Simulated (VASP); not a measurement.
Set up this calculation in VASP 6.6.1, as the native input.

```yaml
Task: relaxation of volume and atoms at fixed shape
Functional: PBEsol
Potentials_or_basis: VASP PAW PBE potentials, release 64 (O, Cd, Mg)
Cutoff: 600 eV
k_mesh: 1 × 1 × 1, shifted
Occupations: fermi-dirac, width 0.05 eV
Spin: no spin polarisation
Dipole_correction: no
Further_INCAR_settings: LREAL = Auto; ALGO = Normal; EDIFF = 1e-06; IBRION = 2; EDIFFG = -0.03; NSW = 100; ISIF = 8
```

The structure of Mg5Cd11O16 lies in POSCAR:

```
Mg5Cd11O16
1.0
    9.0859220000      0.0000000000      0.0000000000
    0.0000000000      9.0859220000      0.0000000000
    0.0000000000      0.0000000000      9.0859220000
O Cd Mg
32 22 10
Direct
    0.2497830000      0.0010090000      0.9987080000
    0.2481130000      0.9966350000      0.5013680000
    0.2506180000      0.4998690000      0.0004690000
    0.2511470000      0.5015620000      0.5010730000
    0.7486320000      0.9995110000      0.0038560000
    0.7471990000      0.9993040000      0.5041370000
    0.7507320000      0.4988520000      0.0022790000
    0.7549770000      0.4981230000      0.5016790000
    0.0002620000      0.2477860000      0.9979980000
    0.0009950000      0.2508210000      0.5026470000
    0.0006120000      0.7496310000      0.9971750000
    0.9989990000      0.7474010000      0.5006850000
    0.5057540000      0.2474260000      0.9974790000
    0.4997150000      0.2513080000      0.4949730000
    0.5022650000      0.7492680000      0.0024790000
    0.5024010000      0.7473430000      0.5036400000
    0.9976640000      0.9966800000      0.2475570000
    0.0000170000      0.0014750000      0.7514190000
    0.9977650000      0.5003970000      0.2466140000
    0.9971310000      0.4998760000      0.7498730000
    0.4947800000      0.0026690000      0.2497020000
    0.4978520000      0.9968270000      0.7463880000
    0.5001040000      0.4971170000      0.2511160000
    0.4996600000      0.4988950000      0.7485710000
    0.2490680000      0.2483240000      0.2466050000
    0.2490540000      0.2499370000      0.7524360000
    0.2519850000      0.7451960000      0.2444550000
    0.2535180000      0.7495950000      0.7499600000
    0.7510440000      0.2464700000      0.2459360000
    0.7502440000      0.2510610000      0.7505010000
    0.7487710000      0.7521560000      0.2519490000
    0.7527860000      0.7516140000      0.7486870000
    0.0021630000      0.0033790000      0.0035360000
    0.0030560000      0.9926690000      0.5002480000
    0.9975420000      0.5023460000      0.9986030000
    0.0012690000      0.4991040000      0.4972860000
    0.5015300000      0.0013250000      0.9980440000
    0.4993130000      0.0037810000      0.4986000000
    0.2476100000      0.2501960000      0.5012740000
    0.2477960000      0.7479290000      0.0013890000
    0.2496550000      0.7515870000      0.4984300000
    0.7507210000      0.2479670000      0.9957440000
    0.7455350000      0.2486970000      0.5008620000
    0.7526600000      0.7513210000      0.9974430000
    0.2505670000      0.0008430000      0.2517640000
    0.2486740000      0.0063780000      0.7492250000
    0.2494820000      0.4971620000      0.2481800000
    0.7495070000      0.0009990000      0.2514830000
    0.7459460000      0.0004660000      0.7482370000
    0.7499300000      0.5023010000      0.2492510000
    0.7515340000      0.4991980000      0.7524150000
    0.9994320000      0.2489640000      0.2445020000
    0.9969050000      0.7519580000      0.2506400000
    0.4997280000      0.2495260000      0.7481210000
    0.4947730000      0.5001570000      0.0006930000
    0.4984870000      0.4978910000      0.5011300000
    0.2544120000      0.2496230000      0.9987740000
    0.7510860000      0.7509140000      0.5012070000
    0.2474800000      0.5005320000      0.7480000000
    0.9968410000      0.2563120000      0.7516540000
    0.9989780000      0.7502670000      0.7516300000
    0.4997730000      0.2539960000      0.2542790000
    0.4999080000      0.7480250000      0.2461050000
    0.4982400000      0.7483100000      0.7543140000
```

One way to write it, as run:

INCAR

```
PREC     = Accurate       # precision mode
ENCUT    = 600            # plane-wave cutoff, eV
EDIFF    = 1E-6           # SCF threshold, eV
ISMEAR   = -1             # smearing method
SIGMA    = 0.05           # smearing width, eV
LREAL    = Auto         
LASPH    = True           # aspherical terms in the spheres
NELM     = 60             # most SCF steps
ALGO     = Normal         # electronic algorithm
ISIF     = 8              # what is computed and relaxed
LWAVE    = False          # write WAVECAR
LCHARG   = False          # write CHGCAR
GGA      = PS             # functional
IBRION   = 2              # ionic algorithm
NSW      = 100            # ionic steps
EDIFFG   = -0.03          # ionic threshold
LUSENCCL = False
```

KPOINTS

```
Automatic mesh
0
Gamma
  1 1 1
  0.5 0.5 0.5
```

Potentials or basis: VASP PAW PBE potentials, release 64 (O, Cd, Mg).

Command:

```bash
$ cat potpaw_PBE.64/O/POTCAR potpaw_PBE.64/Cd/POTCAR potpaw_PBE.64/Mg/POTCAR > POTCAR
$ mpirun -np 1 vasp_std > vasp.out
```

It gave:

```json
{
  "Relaxed volume": "12.03 Å³/atom",
  "Relaxed cell": "a = 9.164 Å, b = 9.164 Å, c = 9.164 Å, α = 90.00°, β = 90.00°, γ = 90.00°",
  "Space group after relaxing (to 0.1 Å)": "P1 (No. 1)",
  "Energy gained by relaxing": "56.5 meV/atom",
  "Ionic steps": "40",
  "Pressure after relaxing": "0.0 GPa",
  "Largest force after relaxing": "0.030 eV/Å",
  "Band gap on the k mesh": "3.01 eV"
}
```

Caveat: the k points lie up to 0.69 Å⁻¹ apart in the final cell; the PAW data sets were made with another functional, which shifts forces and pressure a little; a shifted mesh leaves out Γ, where band edges can lie.

Wall time 36 min on 1 × NVIDIA H100 80GB with 1 thread of Intel(R) Xeon(R) Platinum 8481C CPU @ 2.70GHz (Sapphire Rapids), with other jobs on the host, peak memory 1.8 GiB.
